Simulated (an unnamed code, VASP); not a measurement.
## One calculation of AgI, two programs

The input POSCAR:

```
AgI
1.0
    4.5591937027      0.0000000000      0.0000000000
   -2.2795968513      3.9483775673      0.0000000000
    0.0000000000      0.0000000000      7.4695286806
I Ag
2 2
Direct
    0.3333333333      0.6666666667      0.5000000000
    0.6666666667      0.3333333333      0.0000000000
    0.3333333333      0.6666666667      0.1300000000
    0.6666666667      0.3333333333      0.6300000000
```

Contents of INCAR.step1:

```
ALGO = Normal
EDIFF = 1E-5
ENCUT = 550
GGA = PE
GGA_COMPAT = False
ISMEAR = -1
LASPH = True
LCHARG = False
LREAL = False
LWAVE = True
NBANDS = 26
NELM = 120
PREC = Accurate
SIGMA = 0.05
```

Contents of INCAR.step2:

```
ALGO = Normal
EDIFF = 1E-6
ENCUT = 550
GGA_COMPAT = False
ISIF = 2
ISMEAR = -1
ISTART = 1
LASPH = True
LCHARG = False
LMIXTAU = True
LREAL = False
LWAVE = False
METAGGA = R2SCAN
NBANDS = 26
NELM = 120
PREC = Accurate
SIGMA = 0.05
```

Contents of KPOINTS:

```
k-points
0
Gamma
  7 7 4
```

input.yaml

```yaml
crystal:
  lattice:
    - [4.5591937027, 0.0, 0.0]
    - [-2.2795968513, 3.9483775673, 0.0]
    - [0.0, 0.0, 7.4695286806]
  atoms:
    - { symbol: I, position: [0.3333333333, 0.6666666667, 0.5] }
    - { symbol: I, position: [0.6666666667, 0.3333333333, 0.0] }
    - { symbol: Ag, position: [0.3333333333, 0.6666666667, 0.13] }
    - { symbol: Ag, position: [0.6666666667, 0.3333333333, 0.63] }
hamiltonian:
  xc: r2scan
  pseudopotentials: { kind: paw }
kpoints:
  mp_grid: { grid: [7, 7, 4] }
scf:
  occupations: { method: fermi_dirac, width: 0.05 }
output:
  forces: true
  stress: true
  eigenvalues: true
  write_density: true
  write_potential: true
  elf: true
  volumetric_format: npy
```

Alike in both runs: task single point; functional r2SCAN; k mesh 7 × 7 × 4; occupations fermi-dirac, width 0.05 eV; no spin polarisation.

|  | VASP | unnamed code |
| --- | --- | --- |
| version | VASP 6.6.1 | unnamed code |
| potentials or method | VASP PAW PBE potentials, release 64 (I, Ag) | unnamed-code PAW |
| plane-wave cutoff (eV) | 550 | 500 |
| valence electrons in the cell | 36 | 72 |

```csv
,VASP,unnamed code,unnamed code less VASP
gap on the k mesh at the Fermi level (eV),1.84,1.87,+0.031
least direct gap on the mesh (eV),1.84,1.87,+0.031
pressure (GPa),1.8,1.9,+0.13
"traceless stress, the component that is largest in VASP (GPa)",0.47,0.48,+0.010
rms of the force components (eV/Å),0.049,0.051,+0.0014
```

VASP's potentials were made for PBE, not for r2SCAN. Atom by atom the forces differ by 0.001 eV/Å (rms over components). The functional is the same, so the differences come from potentials, cutoffs and numerics. VASP's potentials hold 36 valence electrons a cell and the unnamed code's 72, so a difference there can come from the potentials and not from the codes.

Neither program's run includes spin-orbit coupling. Noted on the unnamed code's run: odd divisions of the mesh miss points on the zone boundary, where band edges often lie, so the gap on the mesh can be too wide.

How long it took:

- unnamed code: 20 s of wall time on 2 threads of an Intel Xeon at 2.7 GHz, started by `dft run input.yaml --threads 2 --pin off --max-ram 5632MiB --backend cpu --events-out ev --progress --plain --runs-dir out`.

Each time is that of a single run on a shared host, so it is rough. A run may also have computed things that aren't shown. The unnamed code was a development build. These times show the scale of the cost.
